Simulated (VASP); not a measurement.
Co: single point with LDA

The system is Co.

```xyz
2
Lattice="2.3996 0.0000 0.0000 -1.1998 2.0781 0.0000 0.0000 0.0000 3.8657" Properties=species:S:1:pos:R:3 pbc="T T T"
Co    0.0000    1.3854    0.9664
Co    1.1998    0.6927    2.8993
```

```
Program             : VASP 6.6.1
Task                : single point
Functional          : LDA
Potentials or basis : VASP PAW LDA potentials, release 64 (Co)
Cutoff              : 600 eV
k mesh              : 12 × 12 × 7
Occupations         : fermi-dirac, width 0.1 eV
Spin                : no spin polarisation
```

```yaml
Pressure: -1.0 GPa
Band_gap_on_the_k_mesh: zero (bands 9 and 10 overlap by 1.68 eV)
```

Levels at points of the mesh, in eV from the Fermi level:
| k point | band 7 | band 8 | band 9 | band 10 | band 11 | band 12 |
| --- | --- | --- | --- | --- | --- | --- |
| (0.00, 0.00, 0.00) | -1.70 | -1.28 | -1.28 | -0.06 | 0.12 | 0.12 |
| (0.50, 0.00, 0.00) | -1.64 | 0.29 | 0.42 | 0.48 | 2.17 | 4.36 |

Run time: 21 s on 1 thread of Intel Xeon 8481C, with other jobs on the host, peak memory 0.14 GiB.

Caveat: the run has no spin polarisation. Spin polarisation is off, so any magnetic state and its effect on volume and gap are missing.
